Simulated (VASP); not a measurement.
A run of VASP 6.6.1:

Contents of INCAR:

```
SYSTEM = ZrMo3C
PREC = Accurate ; ENCUT = 600
EDIFF = 1E-6 ; ISMEAR = 0
SIGMA = 0.2 ; LREAL = .FALSE.
LASPH = .TRUE. ; NELM = 120
ALGO = Normal ; ISIF = 2
LWAVE = .FALSE. ; LCHARG = .FALSE.
GGA = PE ; NBANDS = 37
GGA_COMPAT = .FALSE.
```

KPOINTS

```
regular mesh
0
G
  5 5 2
  0 0 0
```

File POSCAR:

```
ZrMo3C
1.0
    2.2140918759     -2.2138781431      0.0000000000
    2.2140918759      2.2138781431      0.0000000000
    0.0000000000      0.0000000000      8.7394914362
Zr Mo C
1 3 1
Direct
    0.5000000000      0.5000000000      0.0000000000
    0.5000000000      0.5000000000      0.3251701419
    0.5000000000      0.5000000000      0.6748298581
    0.0000000000      0.0000000000      0.5000000000
    0.0000000000      0.0000000000      0.0000000000
```

Potentials or basis: VASP PAW PBE potentials, release 64 (Zr_sv, Mo_sv, C).

Run with:

```bash
$ cat potpaw_PBE.64/Zr_sv/POTCAR potpaw_PBE.64/Mo_sv/POTCAR potpaw_PBE.64/C/POTCAR > POTCAR
$ mpirun -np 1 vasp_std > vasp.out
```

Hardware: 1 thread of Intel(R) Xeon(R) Processor (Emerald Rapids), on a shared host.

**Question.** Estimate the wall time of this run.

**Answer.** It took 91 s on 1 thread of Intel(R) Xeon(R) Processor (Emerald Rapids) (shared host), peak memory 0.26 GiB. Counts: scf iterations 16, k points 18.
